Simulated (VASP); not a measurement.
Crystal: MnO.

```
CELL_PARAMETERS angstrom
3.37170 0.00000 0.00000
-1.68585 2.91998 0.00000
0.00000 0.00000 5.38550
ATOMIC_POSITIONS crystal
Mn 0.33333 0.66667 0.01096
Mn 0.66667 0.33333 0.51096
O 0.33333 0.66667 0.37547
O 0.66667 0.33333 0.87547
```

```yaml
Program: VASP 6.6.1
Task: relaxation of cell and atoms
Functional: PBE
Dispersion: D3(BJ)
Potentials_or_basis: VASP PAW PBE potentials, release 64 (Mn_pv, O)
Cutoff: 600 eV
k_mesh: 6 × 6 × 4
Occupations: gaussian, width 0.1 eV
Spin: collinear spin, ferromagnetic start
Starting_moments: "[4.22, 4.22, 0.25, 0.25] μB"
```

At the start: pressure 3.2 GPa; volume 13.26 Å³/atom.

**Question.** How do energy, volume and symmetry change on relaxing?

**Answer.** Over 4 steps the energy falls by 15.4 meV/atom and the volume is 13.51 Å³/atom (+1.9 %); space group P6_3mc (No. 186, to 0.1 Å) before and after; moment 9.99 μB per cell.

The path:
| step | energy change (eV) | largest force (eV/Å) | pressure (GPa) | volume (Å³) |
| --- | --- | --- | --- | --- |
| 1 | 0.0000 | 0.6506 | 3.19 | 53.02 |
| 2 | -0.0503 | 0.0582 | -2.05 | 55.06 |
| 3 | -0.0593 | 0.0961 | -0.75 | 54.44 |
| 4 | -0.0616 | 0.0495 | 0.19 | 54.02 |

Final structure:
```cif
data_structure
_symmetry_space_group_name_H-M 'P 1'
_symmetry_Int_Tables_number 1
_cell_length_a 3.3679
_cell_length_b 3.3679
_cell_length_c 5.4993
_cell_angle_alpha 90.000
_cell_angle_beta 90.000
_cell_angle_gamma 120.000
_cell_volume 54.02
loop_
_atom_site_label
_atom_site_type_symbol
_atom_site_fract_x
_atom_site_fract_y
_atom_site_fract_z
_atom_site_occupancy
Mn1 Mn 0.33333 0.66667 0.00591 1
Mn2 Mn 0.66667 0.33333 0.50591 1
O1 O 0.33333 0.66667 0.38052 1
O2 O 0.66667 0.33333 0.88052 1
```

Caveat: the run started ferromagnetic, and an antiferromagnetic order may lie lower in energy; the relaxation stopped at a loose force limit of 0.05 eV/Å, so its end isn't a converged minimum.

Run time: the PBE+D3(BJ) cell relaxation behind this (4 atoms in its input) took 6.9 min of wall time on one MPI rank of virtual AMD Turin. Launch command: `mpirun -np 1 vasp_std > vasp.out`. The host was shared with other jobs, which can slow a run.
